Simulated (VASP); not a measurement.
The system is S.

```
S
1.0
     0.00000    2.04083    2.04083
     2.04083    0.00000    2.04083
     2.04083    2.04083    0.00000
S
1
Direct
  0.00000 0.00000 0.00000
```

This isn't the form of S at room conditions, which is orthorhombic, of S8 rings.

| Property | Result |
| --- | --- |
| Program | VASP 6.6.1 |
| Task | relaxation of cell and atoms |
| Functional | PBEsol |
| Potentials or basis | VASP PAW PBE potentials, release 64 (S) |
| Cutoff | 500 eV |
| k mesh | 17 × 17 × 17 |
| Occupations | fermi-dirac, width 0.08 eV |
| Spin | no spin polarisation |

At the start: pressure -9.3 GPa; volume 17.00 Å³/atom.

Problem. How do energy, volume and symmetry change on relaxing?

Solution. Over 3 steps the energy falls by 66.9 meV/atom and the volume is 14.93 Å³/atom (-12.2 %); space group Fm-3m (No. 225, to 0.1 Å) before and after.

The path:
```tsv
step	energy change (eV)	largest force (eV/Å)	pressure (GPa)	volume (Å³)
1	0.0000	0.0000	-9.29	17.00
2	-0.0656	0.0000	1.65	14.69
3	-0.0669	0.0000	0.03	14.93
```

Final structure:
```yaml
crystal:
  lattice:
    - [0.00000, 1.95453, 1.95453]
    - [1.95453, 0.00000, 1.95453]
    - [1.95453, 1.95453, 0.00000]
  atoms:
    - { symbol: S, position: [0.00000, 0.00000, 0.00000] }
```

Caveat: the PAW data sets were made with another functional, which shifts forces and pressure a little.

Timing: the PBEsol cell relaxation behind this needed 28 s on one MPI rank of Intel Xeon (Emerald Rapids). Launch command: `mpirun -np 1 vasp_std > vasp.out`. The host was shared with other jobs, which can slow a run.
